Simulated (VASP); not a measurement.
Runs of VASP 6.6.1 on MnO2. It takes space group P4_2/mnm (No. 136, tetragonal). The conventional cell has a = 4.396 Å, b = 4.396 Å, c = 2.871 Å, α = 90.00°, β = 90.00°, γ = 90.00°. Within 2.5 Å of Mn (site symmetry mmm) lie 6 O at 1.88 to 1.89 Å. O (site symmetry m2m) has 3 Mn at 1.88 to 1.89 Å and 1 O at 2.46 Å within 2.5 Å. 

```tsv
spin	fixed moment (μB)	pressure (GPa)	moment (μB)	largest force (eV/Å)
collinear, antiferromagnetic start	-	(a)	0.00	0.52
collinear, zero start	0.0	-18.8	0.00	0.29
collinear, ferromagnetic start	1.5	-11.0	1.50	0.31
collinear	5.4	-7.0	5.40	0.39
```

Alike in all rows: task single point; level LDA+U; potentials or basis VASP PAW LDA potentials, release 64 (Mn_pv, O); Mn d U = 4.0 eV; cell as given; k mesh 5 × 5 × 8; cutoff (eV) 600; smearing gaussian 0.05 eV.

Fill in the values left out.

(a) -7.4.

Caveats: the cell stands under tension (at least some runs); the total moment is fixed, so each spin has its own Fermi level and the state may be an excited one (at least some runs); the stress differs along the axes, from -21 to -14 GPa (at least some runs); the total moment is fixed, so each spin has its own Fermi level (at least some runs); the run started ferromagnetic, and an antiferromagnetic order may lie lower in energy (at least some runs).

Cost: 4 timed runs behind this (LDA+U single point; inputs of 6 atoms) needed 3 to 5.8 min of wall time each, on one MPI rank of virtual AMD Turin. Launch command: `mpirun -np 1 vasp_std > vasp.out`. The hosts were shared, so the times are rough.
